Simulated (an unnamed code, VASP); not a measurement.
**Si in VASP and in the unnamed code**

```xyz
4
Lattice="3.8855 0.0000 0.0000 0.0000 23.3786 0.0000 0.0000 0.0000 6.7082" Properties=species:S:1:pos:R:3 pbc="T T T"
Si    0.0000   23.3783    4.4737
Si    0.0000    0.0004    2.2344
Si    1.9428    0.0004    1.1197
Si    1.9428   23.3783    5.5885
```

Alike in both runs: functional r2SCAN; k mesh 10 × 1 × 8; occupations gaussian, width 0.01 eV; no spin polarisation.

The unnamed code relaxed the structure, and its values are those at the end. VASP's run is a single point on that final structure, the one shown.

```csv
,VASP,unnamed code
version,VASP 6.6.1,unnamed code
potentials or method,"VASP PAW PBE potentials, release 64 (Si)","scalar-relativistic, plane waves, PAW"
plane-wave cutoff (eV),520,500
valence electrons in the cell,16,16
```

|  | VASP | unnamed code | unnamed code less VASP |
| --- | --- | --- | --- |
| gap on the k mesh at the Fermi level (eV) | 0.39 | 0.39 | 0.000 |
| least direct gap on the mesh (eV) | 0.39 | 0.39 | 0.000 |

VASP's potentials were made for PBE, not for r2SCAN.

Run times:

|  | VASP | unnamed code |
| --- | --- | --- |
| wall time | not given | 15 min |
| run on | 1 core | 1 thread |
| processor | Intel Xeon 6975P-C (Granite Rapids) | Intel Xeon 6975P-C (Granite Rapids) |
| launch command | `mpirun -np 1 vasp_std > vasp.out` | `dft run input.yaml --threads 1 --pin off --max-ram 2560MiB --backend cpu --events-out ev --progress --plain --runs-dir out` |

Each time is that of a single run on a host shared with other jobs, which can slow it. The unnamed code's time covers its whole relaxation, of 32 steps. The unnamed code was a development build.
